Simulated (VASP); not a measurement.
# Al4Si in VASP: single point with PBE

Aim: the single point of Al4Si with PBE.

Program: VASP 6.6.1. These are calculated values, not measurements. Logs are shortened: lines on timing, memory, paths and dates and some standing lists are left out, and cuts for length are marked.

## Step 1: The cell of the first run

The cell holds a slab with vacuum, 5 atoms: a = 2.857 Å, b = 4.041 Å, c = 21.715 Å, α = 90.00°, β = 90.00°, γ = 90.00°.

## Step 2: Single point, PBE

Contents of INCAR:

```
SYSTEM = Al4Si
ALGO = Normal
DIPOL = 0.5 0.5 0.500
EDIFF = 1E-6
ENCUT = 520
GGA = PE
IDIPOL = 3
ISIF = 2
ISMEAR = -1
LASPH = .TRUE.
LCHARG = .FALSE.
LDIPOL = .TRUE.
LREAL = .FALSE.
LWAVE = .FALSE.
NBANDS = 16
NELM = 100
PREC = Accurate
SIGMA = 0.08
```

Contents of KPOINTS:

```
k-points
0
G
  13 9 1
  0 0 0
```

Contents of POSCAR:

```
Al4Si
1.0
    2.8574853682      0.0000000000      0.0000000000
    0.0000000000      4.0410945620      0.0000000000
    0.0000000000      0.0000000000     21.7150000000
Al Si
4 1
Direct
    0.0000000000      0.0000000000      0.3733504057
    0.5000000000      0.5000000000      0.4344406940
    0.5000000000      0.5000000000      0.5655593075
    0.0000000000      0.0000000000      0.6266495940
    0.0000000000      0.0000000000      0.4999999988
```

Potentials or basis: VASP PAW PBE potentials, release 64 (Al, Si).

Started as:

```
$ cat potpaw_PBE.64/Al/POTCAR potpaw_PBE.64/Si/POTCAR > POTCAR
$ mpirun -np 1 vasp_std > vasp.out
```

OUTCAR:

```text
SYSTEM = Al4Si
   EDIFF = 1E-6
   ENCUT = 520
   GGA = PE
   ISIF = 2
   ISMEAR = -1
   LASPH = .TRUE.
   LREAL = .FALSE.
   NELM = 100
   PREC = Accurate

 ion  position               nearest neighbor table
   1  0.000  0.000  0.373-   5 2.75   2 2.81   2 2.81   2 2.81   2 2.81
   2  0.500  0.500  0.434-   1 2.81   1 2.81   1 2.81   1 2.81   3 2.85   5 2.85   5 2.85   5 2.85
                             5 2.85
   3  0.500  0.500  0.566-   4 2.81   4 2.81   4 2.81   4 2.81   2 2.85   5 2.85   5 2.85   5 2.85
                             5 2.85
   4  0.000  0.000  0.627-   5 2.75   3 2.81   3 2.81   3 2.81   3 2.81
   5  0.000  0.000  0.500-   1 2.75   4 2.75   2 2.85   2 2.85   2 2.85   2 2.85   3 2.85   3 2.85
                             3 2.85   3 2.85

  LATTYP: Found a simple orthorhombic cell.
 ALAT       =     2.8574853682
 B/A-ratio  =     1.4142135624
 C/A-ratio  =     7.5993389998

  Lattice vectors:

 A1 = (   2.8574853682,   0.0000000000,   0.0000000000)
 A2 = (   0.0000000000,   4.0410945620,   0.0000000000)
 A3 = (   0.0000000000,   0.0000000000,  21.7150000000)

Analysis of symmetry for initial positions (statically):
=====================================================================
 Subroutine PRICEL returns:
 Original cell was already a primitive cell.

 Routine SETGRP: Setting up the symmetry group for a
 simple orthorhombic supercell.

 Subroutine GETGRP returns: Found  8 space group operations
 (whereof  8 operations were pure point group operations)
 out of a pool of  8 trial point group operations.

The static configuration has the point symmetry D_2h.

Analysis of symmetry for dynamics (positions and initial velocities):
=====================================================================
 Subroutine PRICEL returns:
 Original cell was already a primitive cell.

 Routine SETGRP: Setting up the symmetry group for a
 simple orthorhombic supercell.

 Subroutine GETGRP returns: Found  8 space group operations
 (whereof  8 operations were pure point group operations)
 out of a pool of  8 trial point group operations.

The dynamic configuration has the point symmetry D_2h.

 Subroutine INISYM returns: Found  8 space group operations
 (whereof  8 operations are pure point group operations),
 and found     1 'primitive' translations

----------------------------------------------------------------------------------------

                                     Primitive cell

  volume of cell :     250.7511
[... 104 lines left out ...]
   TEBEG  =    0.0;   TEEND  =   0.0 temperature during run
   PSTRESS=    0.0 pullay stress
   NELECT =      16.0000    total number of electrons
   NUPDOWN=      -1.0000    fix difference up-down
   EMIN   =  10.00;   EMAX   =-10.00  energy-range for DOS
   EFERMI =   0.00;   METHOD = LEGACY
   ISMEAR =    -1;   SIGMA  =   0.08  broadening in eV -4-tet -1-fermi 0-gaus
   EFERMI_NEDOS =   21; number of points for ismear=-14 and -15
   IALGO  =     38    algorithm
   IMIX   =      4    mixing-type and parameters
     AMIX     =   0.40;   BMIX     =  1.00
     AMIX_MAG =   1.60;   BMIX_MAG =  1.00
  volume/ion in A,a.u.               =      50.15       338.43
  Fermi-wavevector in a.u.,A,eV,Ry     =   0.654185  1.236230  5.822721  0.427958
  Thomas-Fermi vector in A             =   1.724663
   LORBIT       =      0    0 simple, 1 ext, 2 COOP (PROOUT), +10 PAW based schemes
   GGA     = PE    functional components
   LHFCALC =     F    Hartree Fock is set to
   AEXX    =    0.0000 exact exchange contribution
   IVDW    =     0    specifies the selected vdW correction
   LEPSILON=     F    determine dielectric tensor
   LRPA    =     F    only Hartree local field effects (RPA)
 non-spin polarized calculation
  energy-cutoff  :      520.00
  volume of cell :      250.75
 maximum number of plane-waves:      6783
 NGX is ok and might be reduce to    24
   NGX = 11   NGY = 15   NGZ = 81

 number of electron      16.0000001 magnetization

 dipolmoment           0.000000      0.000000      0.000000 electrons x Angstroem

 Free energy of the ion-electron system (eV)
  ---------------------------------------------------
  ext. energy  EPLUGINS =         0.00000000
  ---------------------------------------------------
  free energy    TOTEN  =       -18.57931392 eV

  energy without entropy =      -18.51678435  energy(sigma->0) =      -18.54804913

 E-fermi :   0.1257     XC(G=0):  -4.3063

 val. band max:        0.0953057396   @ k =   0.4615   0.0000   0.0000
 cond. band min:       0.1482795052   @ k =   0.4615   0.3333   0.0000
 fundamental gap:      0.0529737656
 Fermi energy:         0.1256717968

 k-point     1 :       0.0000    0.0000    0.0000
  band No.  band energies     occupation
      1     -11.5460      2.00000
      2      -8.9892      2.00000
      3      -6.6235      2.00000
      4      -3.5503      2.00000
      5      -3.1981      2.00000
      6      -2.0072      2.00000
[... 433 lines left out ...]
      3      -6.9392      2.00000
      4      -5.2932      2.00000
      5      -4.5610      2.00000
      6      -2.4047      2.00000
[... 8 lines left out ...]
     15       4.9047      0.00000
     16       5.2140      0.00000

 [... further k-points ...]

------------------------ aborting loop because EDIFF is reached ----------------------------------------

 vacuum level on the upper side and lower side of the slab       (xc-potential included)        -0.096        -0.096

  FORCE on cell =-STRESS in cart. coord.  units (eV):
  Direction    XX          YY          ZZ          XY          YZ          ZX
  --------------------------------------------------------------------------------------
  -------------------------------------------------------------------------------------
  Total       -1.4762586     -1.1278520     -2.0014295      0.0000000      0.0000000      0.0000000
  in kB       -9.4325727     -7.2064242    -12.7881588      0.0000000      0.0000000      0.0000000
  external PRESSURE =      -9.8090519 kB  Pullay stress =       0.0000000 kB

 VOLUME and BASIS-vectors are now :
 -----------------------------------------------------------------------------
  energy-cutoff  :      520.00
  volume of cell :      250.75
      direct lattice vectors                 reciprocal lattice vectors
     2.857485368  0.000000000  0.000000000     0.349958047  0.000000000  0.000000000
     0.000000000  4.041094562  0.000000000     0.000000000  0.247457708  0.000000000
     0.000000000  0.000000000 21.715000000     0.000000000  0.000000000  0.046051117

 POSITION                                       TOTAL-FORCE (eV/Angst)
 -----------------------------------------------------------------------------------
      0.00000      0.00000      8.10730         0.000000     -0.000000      0.235952
      1.42874      2.02055      9.43388         0.000000      0.000000      0.245528
      1.42874      2.02055     12.28112         0.000000      0.000000     -0.245528
      0.00000      0.00000     13.60770         0.000000      0.000000     -0.235952
      0.00000      0.00000     10.85750         0.000000      0.000000      0.000000
 -----------------------------------------------------------------------------------
    total drift:                               -0.000000      0.000000      0.000003

  FREE ENERGIE OF THE ION-ELECTRON SYSTEM (eV)
  ---------------------------------------------------
  free  energy   TOTEN  =       -18.5793139164 eV

  energy  without entropy=      -18.5167843529  energy(sigma->0) =      -18.54804913

 vacuum level on the upper side and lower side of the slab         3.937         3.937
```

OSZICAR:

```text
N       E                     dE             d eps       ncg     rms          rms(c)
DAV:   1     0.485104289814E+02    0.48510E+02   -0.46705E+03  1120   0.699E+02
DAV:   2    -0.163075873172E+02   -0.64818E+02   -0.57990E+02  1624   0.115E+02
DAV:   3    -0.194158922155E+02   -0.31083E+01   -0.30442E+01  1528   0.263E+01
[... 15 lines left out ...]
DAV:  19    -0.185793027944E+02   -0.10588E-04   -0.76946E-07  1152   0.292E-03    0.906E-04
DAV:  20    -0.185793101361E+02   -0.73417E-05   -0.31510E-07  1112   0.165E-03    0.469E-04
DAV:  21    -0.185793124753E+02   -0.23392E-05   -0.11101E-07  1024   0.108E-03    0.409E-04
DAV:  22    -0.185793135968E+02   -0.11215E-05   -0.48208E-08   952   0.680E-04    0.146E-04
DAV:  23    -0.185793139164E+02   -0.31959E-06   -0.23944E-08   952   0.399E-04
   1 F= -.18579314E+02 E0= -.18548049E+02  d E =-.625296E-01
```

stdout:

```text
POSCAR found type information on POSCAR AlSi
 POSCAR found :  2 types and       5 ions
 scaLAPACK will be used
 LDA part: xc-table for (Slater+PW92), standard interpolation
 POSCAR, INCAR and KPOINTS ok, starting setup
 FFT: planning ... GRIDC
 FFT: planning ... GRID_SOFT
 FFT: planning ... GRID
 WAVECAR not read
 entering main loop
```

It took 97 s on 1 thread of Intel Xeon 6975P-C (Granite Rapids), shared host; peak memory 0.38 GiB.

What came out:

| Quantity | Value |
| --- | --- |
| Free energy | -18.5793 eV |
| Largest force | 0.246 eV/Å |
| Band gap on the k mesh | zero (bands 8 and 9 overlap by 1.55 eV) |

Forces on the atoms (eV/Å):
```
Al   0.000  0.000  0.236
Al   0.000  0.000  0.246
Al   0.000  0.000 -0.246
Al   0.000  0.000 -0.236
Si   0.000  0.000  0.000
```
